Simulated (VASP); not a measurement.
# Sc2Ga3N3 (I4/mmm) in VASP: single point with PBE

Aim: the single point of Sc2Ga3N3 with PBE.

Program: VASP 6.6.1. These are calculated values, not measurements. Logs are shortened: lines on timing, memory, paths and dates and some standing lists are left out, and cuts for length are marked.

## (1) The cell of the first run

Symmetry: I4/mmm, No. 139, tetragonal system. The conventional cell has a = 4.678 Å, b = 4.678 Å, c = 9.906 Å, α = 90.00°, β = 90.00°, γ = 90.00°. Within 2.9 Å of Sc (site symmetry 4mm) lie 5 N at 2.08 to 2.37 Å and 1 Ga at 2.87 Å. Within 3.1 Å of Ga (site symmetry 4/mmm) lie 4 Ga at 2.34 Å and 2 Sc at 2.87 Å. Within 3.4 Å of Ga (site symmetry mmm) lie 6 Ga at 2.34 to 3.31 Å and 4 N at 2.34 to 2.48 Å and 4 Sc at 3.13 Å. Within 3.1 Å of N (site symmetry -4m2) lie 4 Sc at 2.37 Å and 2 Ga at 2.48 Å. Within 2.8 Å of N (site symmetry 4/mmm) lie 2 Sc at 2.08 Å and 4 Ga at 2.34 Å.

The cell was generated, and may not be a known phase.

## (2) Single point, PBE

Contents of INCAR:

```
ALGO     = Normal         # electronic algorithm
EDIFF    = 1E-6           # SCF threshold, eV
ENCUT    = 600            # plane-wave cutoff, eV
GGA      = PE             # functional
GGA_COMPAT= F            
ISIF     = 2              # what is computed and relaxed
ISMEAR   = 0              # smearing method
LASPH    = T              # aspherical terms in the spheres
LCHARG   = F              # write CHGCAR
LREAL    = F              # projectors in reciprocal space
LWAVE    = F              # write WAVECAR
NBANDS   = 48             # bands
NELM     = 120            # most SCF steps
PREC     = Accurate       # precision mode
SIGMA    = 0.15           # smearing width, eV
```

Contents of KPOINTS:

```
k-points
0
Gamma
  3 3 3
```

Contents of POSCAR:

```
Sc2Ga3N3
1.0
   -2.3388201336      2.3388201336      4.9528027132
    2.3388201336     -2.3388201336      4.9528027132
    2.3388201336      2.3388201336     -4.9528027132
Sc Ga N
2 3 3
Direct
    0.2898483323      0.2898483323      0.0000000000
    0.7101516677      0.7101516677      0.0000000000
    0.0000000000      0.0000000000      0.0000000000
    0.5000000000      0.0000000000      0.5000000000
    0.0000000000      0.5000000000      0.5000000000
    0.7500000000      0.2500000000      0.5000000000
    0.2500000000      0.7500000000      0.5000000000
    0.5000000000      0.5000000000      0.0000000000
```

Potentials or basis: VASP PAW PBE potentials, release 64 (Sc_sv, Ga_d, N).

Launch:

```sh
> cat potpaw_PBE.64/Sc_sv/POTCAR potpaw_PBE.64/Ga_d/POTCAR potpaw_PBE.64/N/POTCAR > POTCAR
> mpirun -np 1 vasp_std > vasp.out
```

OUTCAR:

```text
EDIFF = 1E-6
   ENCUT = 600
   GGA = PE
   ISIF = 2
   ISMEAR = 0
   LASPH = T
   LREAL = F
   NELM = 120
   PREC = Accurate

 ion  position               nearest neighbor table
   1  0.290  0.290  0.000-   8 2.08   7 2.37   6 2.37   7 2.37   6 2.37   3 2.87   4 3.13   5 3.13
                             5 3.13   4 3.13   2 3.40   2 3.40   2 3.40   2 3.40
   2  0.710  0.710  0.000-   8 2.08   6 2.37   7 2.37   6 2.37   7 2.37   3 2.87   5 3.13   4 3.13
                             4 3.13   5 3.13   1 3.40   1 3.40   1 3.40   1 3.40
   3  0.000  0.000  0.000-   4 2.34   5 2.34   5 2.34   4 2.34   1 2.87   2 2.87
   4  0.500  0.000  0.500-   3 2.34   8 2.34   8 2.34   3 2.34   2 3.13   1 3.13   2 3.13   1 3.13

   5  0.000  0.500  0.500-   3 2.34   8 2.34   3 2.34   8 2.34   2 3.13   2 3.13   1 3.13   1 3.13

   6  0.750  0.250  0.500-   1 2.37   2 2.37   1 2.37   2 2.37
   7  0.250  0.750  0.500-   1 2.37   2 2.37   1 2.37   2 2.37
   8  0.500  0.500  0.000-   1 2.08   2 2.08   4 2.34   5 2.34   4 2.34   5 2.34

  LATTYP: Found a body centered tetragonal cell.
 ALAT       =     4.6776402672
 C/A-ratio  =     2.1176501100

  Lattice vectors:

 A1 = (  -2.3388201336,   2.3388201336,   4.9528027132)
 A2 = (   2.3388201336,  -2.3388201336,   4.9528027132)
 A3 = (   2.3388201336,   2.3388201336,  -4.9528027132)

Analysis of symmetry for initial positions (statically):
=====================================================================
 Subroutine PRICEL returns:
 Original cell was already a primitive cell.

 Routine SETGRP: Setting up the symmetry group for a
 body centered tetragonal supercell.

 Subroutine GETGRP returns: Found 16 space group operations
 (whereof 16 operations were pure point group operations)
 out of a pool of 16 trial point group operations.

The static configuration has the point symmetry D_4h.

Analysis of symmetry for dynamics (positions and initial velocities):
=====================================================================
 Subroutine PRICEL returns:
 Original cell was already a primitive cell.

 Routine SETGRP: Setting up the symmetry group for a
 body centered tetragonal supercell.

 Subroutine GETGRP returns: Found 16 space group operations
 (whereof 16 operations were pure point group operations)
 out of a pool of 16 trial point group operations.

The dynamic configuration has the point symmetry D_4h.
[... 87 lines left out ...]
   LNONCOLLINEAR =      F non collinear calculations
   LSORBIT =      F    spin-orbit coupling
   LASPH  =      T    aspherical Exc in radial PAW
   ENCUT  =  600.0 eV  44.10 Ry    6.64 a.u.  11.90 11.90 11.90*2*pi/ulx,y,z
   NELM   =    120;   NELMIN=  2; NELMDL= -5     # of ELM steps
   EDIFF  = 0.1E-05   stopping-criterion for ELM
   LREAL  =      F    real-space projection
[... 7 lines left out ...]
   TEBEG  =    0.0;   TEEND  =   0.0 temperature during run
   PSTRESS=    0.0 pullay stress
   NELECT =      76.0000    total number of electrons
   NUPDOWN=      -1.0000    fix difference up-down
   EMIN   =  10.00;   EMAX   =-10.00  energy-range for DOS
   EFERMI =   0.00;   METHOD = LEGACY
   ISMEAR =     0;   SIGMA  =   0.15  broadening in eV -4-tet -1-fermi 0-gaus
   EFERMI_NEDOS =   21; number of points for ismear=-14 and -15
   IALGO  =     38    algorithm
   IMIX   =      4    mixing-type and parameters
     AMIX     =   0.40;   BMIX     =  1.00
     AMIX_MAG =   1.60;   BMIX_MAG =  1.00
  volume/ion in A,a.u.               =      13.55        91.41
  Fermi-wavevector in a.u.,A,eV,Ry     =   1.454491  2.748590 28.783738  2.115545
  Thomas-Fermi vector in A             =   2.571636
   LORBIT       =      0    0 simple, 1 ext, 2 COOP (PROOUT), +10 PAW based schemes
   GGA     = PE    functional components
   LHFCALC =     F    Hartree Fock is set to
   AEXX    =    0.0000 exact exchange contribution
   IVDW    =     0    specifies the selected vdW correction
   LEPSILON=     F    determine dielectric tensor
   LRPA    =     F    only Hartree local field effects (RPA)
 non-spin polarized calculation
 Gauss-broadening in eV      SIGMA  =   0.15
  energy-cutoff  :      600.00
  volume of cell :      108.37
 maximum number of plane-waves:      3636
   NGX = 23   NGY = 23   NGZ = 23

 number of electron      76.0000006 magnetization

 Free energy of the ion-electron system (eV)
  ---------------------------------------------------
  ext. energy  EPLUGINS =         0.00000000
  ---------------------------------------------------
  free energy    TOTEN  =       -49.15490124 eV

  energy without entropy =      -49.10923216  energy(sigma->0) =      -49.13206670

 E-fermi :   5.9098     XC(G=0): -11.4754

 val. band max:        5.7638730588   @ k =  -0.3333  -0.3333   0.3333
 cond. band min:       5.9333798553   @ k =   0.0000   0.0000   0.0000
 fundamental gap:      0.1695067965
 Fermi energy:         5.9097566076

 k-point     1 :       0.0000    0.0000    0.0000
  band No.  band energies     occupation
      1     -43.5623      2.00000
      2     -43.5361      2.00000
      3     -22.3252      2.00000
      4     -22.3008      2.00000
      5     -22.2025      2.00000
      6     -22.2025      2.00000
[... 295 lines left out ...]
     47       9.5158      0.00000
     48       9.5496      0.00000

------------------------ aborting loop because EDIFF is reached ----------------------------------------

  FORCE on cell =-STRESS in cart. coord.  units (eV):
  Direction    XX          YY          ZZ          XY          YZ          ZX
  --------------------------------------------------------------------------------------
  -------------------------------------------------------------------------------------
  Total        0.2021789      0.2021789      0.1755682      0.0000000     -0.0000000      0.0000000
  in kB        2.9891083      2.9891083      2.5956837      0.0000000     -0.0000000      0.0000000
  external PRESSURE =       2.8579668 kB  Pullay stress =       0.0000000 kB

 VOLUME and BASIS-vectors are now :
 -----------------------------------------------------------------------------
  energy-cutoff  :      600.00
  volume of cell :      108.37
      direct lattice vectors                 reciprocal lattice vectors
    -2.338820134  2.338820134  4.952802713     0.000000000  0.213783007  0.100952941
     2.338820134 -2.338820134  4.952802713     0.213783007  0.000000000  0.100952941
     2.338820134  2.338820134 -4.952802713     0.213783007  0.213783007  0.000000000

 POSITION                                       TOTAL-FORCE (eV/Angst)
 -----------------------------------------------------------------------------------
      0.00000      0.00000      2.87112        -0.000000     -0.000000     -0.046199
      0.00000      0.00000      7.03448         0.000000      0.000000      0.046199
      0.00000      0.00000      0.00000        -0.000000     -0.000000     -0.000000
      0.00000      2.33882      0.00000        -0.000000     -0.000000     -0.000000
      2.33882      0.00000      0.00000        -0.000000     -0.000000     -0.000000
      0.00000      2.33882      2.47640        -0.000000     -0.000000     -0.000000
      2.33882      0.00000      2.47640        -0.000000     -0.000000     -0.000000
      0.00000      0.00000      4.95280        -0.000000     -0.000000     -0.000000
 -----------------------------------------------------------------------------------
    total drift:                                0.000000      0.000000     -0.000000

  FREE ENERGIE OF THE ION-ELECTRON SYSTEM (eV)
  ---------------------------------------------------
  free  energy   TOTEN  =       -49.1549012406 eV

  energy  without entropy=      -49.1092321567  energy(sigma->0) =      -49.13206670
```

OSZICAR:

```text
N       E                     dE             d eps       ncg     rms          rms(c)
DAV:   1     0.114125471172E+04    0.11413E+04   -0.37555E+04   632   0.282E+03
DAV:   2     0.164509676808E+03   -0.97675E+03   -0.94315E+03   624   0.819E+02
DAV:   3    -0.364922816389E+02   -0.20100E+03   -0.19318E+03   736   0.287E+02
DAV:   4    -0.602102402333E+02   -0.23718E+02   -0.23320E+02   928   0.931E+01
DAV:   5    -0.608373515330E+02   -0.62711E+00   -0.62239E+00   864   0.174E+01    0.208E+01
DAV:   6    -0.501152304296E+02    0.10722E+02   -0.80740E+01   952   0.511E+01    0.983E+00
DAV:   7    -0.493554440283E+02    0.75979E+00   -0.10620E+01   848   0.225E+01    0.580E+00
DAV:   8    -0.492039057951E+02    0.15154E+00   -0.13912E+00   816   0.709E+00    0.297E+00
DAV:   9    -0.491812895395E+02    0.22616E-01   -0.51282E-01   800   0.537E+00    0.126E+00
DAV:  10    -0.491575710396E+02    0.23718E-01   -0.76842E-02   776   0.284E+00    0.561E-01
DAV:  11    -0.491548689413E+02    0.27021E-02   -0.31010E-02   824   0.122E+00    0.295E-01
DAV:  12    -0.491548194877E+02    0.49454E-04   -0.66255E-03   760   0.101E+00    0.100E-01
DAV:  13    -0.491549435988E+02   -0.12411E-03   -0.11684E-03   904   0.238E-01    0.493E-02
DAV:  14    -0.491549025846E+02    0.41014E-04   -0.34603E-04   872   0.216E-01    0.180E-02
DAV:  15    -0.491549011773E+02    0.14073E-05   -0.39530E-05   800   0.574E-02    0.956E-03
DAV:  16    -0.491549012406E+02   -0.63314E-07   -0.99262E-06   816   0.237E-02
   1 F= -.49154901E+02 E0= -.49132067E+02  d E =-.456691E-01
```

stdout:

```text
POSCAR found type information on POSCAR ScGaN
 POSCAR found :  3 types and       8 ions
 scaLAPACK will be used
 LDA part: xc-table for (Slater+PW92), standard interpolation
 POSCAR, INCAR and KPOINTS ok, starting setup
 FFT: planning ... GRIDC
 FFT: planning ... GRID_SOFT
 FFT: planning ... GRID
 WAVECAR not read
 entering main loop
```

It took 66 s on 1 thread of Intel Xeon (Emerald Rapids), shared host; peak memory 0.33 GiB.

What came out:

```yaml
Free_energy: -49.1549 eV
Pressure: 0.3 GPa
Largest_force: 0.046 eV/Å
Band_gap_on_the_k_mesh: zero (bands 38 and 39 overlap by 0.67 eV)
```

Forces on the atoms (eV/Å):
```
Sc   0.000  0.000 -0.046
Sc   0.000  0.000  0.046
Ga   0.000  0.000  0.000
Ga   0.000  0.000  0.000
Ga   0.000  0.000  0.000
N    0.000  0.000  0.000
N    0.000  0.000  0.000
N    0.000  0.000  0.000
```

Caveat: the k points lie up to 0.50 Å⁻¹ apart, too coarse for converged energies and pressures of a metal.

The gap in the log of VASP goes by the Fermi energy; the results here count the filled bands.